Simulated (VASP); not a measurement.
Crystal: NaI (rock salt type).

```
CELL_PARAMETERS angstrom
0.00000 3.26500 3.26500
3.26500 0.00000 3.26500
3.26500 3.26500 0.00000
ATOMIC_POSITIONS crystal
Na 0.00000 0.00000 0.00000
I 0.50000 0.50000 0.50000
```

Base run:

| Quantity | Value |
| --- | --- |
| Program | VASP 6.6.1 |
| Functional | PBE |
| Potentials or basis | VASP PAW PBE potentials, release 64 (Na_pv, I) |
| Cutoff | 520 eV |
| k mesh | 6 × 6 × 6 |
| Occupations | fermi-dirac, width 0.02 eV |
| Spin | no spin polarisation |

Its results: band gap on the k mesh 3.57 eV; pressure 0.0 GPa.

The run is repeated on the same cell with these changes: functional from PBE to r2SCAN; further incar settings from ALGO = Normal; EDIFF = 1e-07; NBANDS = 14 to ALGO = Normal; EDIFF = 1e-06; NBANDS = 14. What comes out?

Band gap on the k mesh 4.36 eV; pressure -0.6 GPa.

Caveats: spin-orbit coupling is left out, which moves the levels of the heavy elements; the PAW data sets were made with another functional, which shifts forces and pressure a little (at least some runs).

Wall time of the runs with 2 atoms in the input: PBE single point, 7.9 s; r2SCAN single point, 28 s. They ran on one MPI rank of Intel Xeon 6975P-C (Granite Rapids). Launch command: `mpirun -np 1 vasp_std > vasp.out`. This isn't a like-for-like benchmark. The hosts were shared with other jobs, which can slow a run.
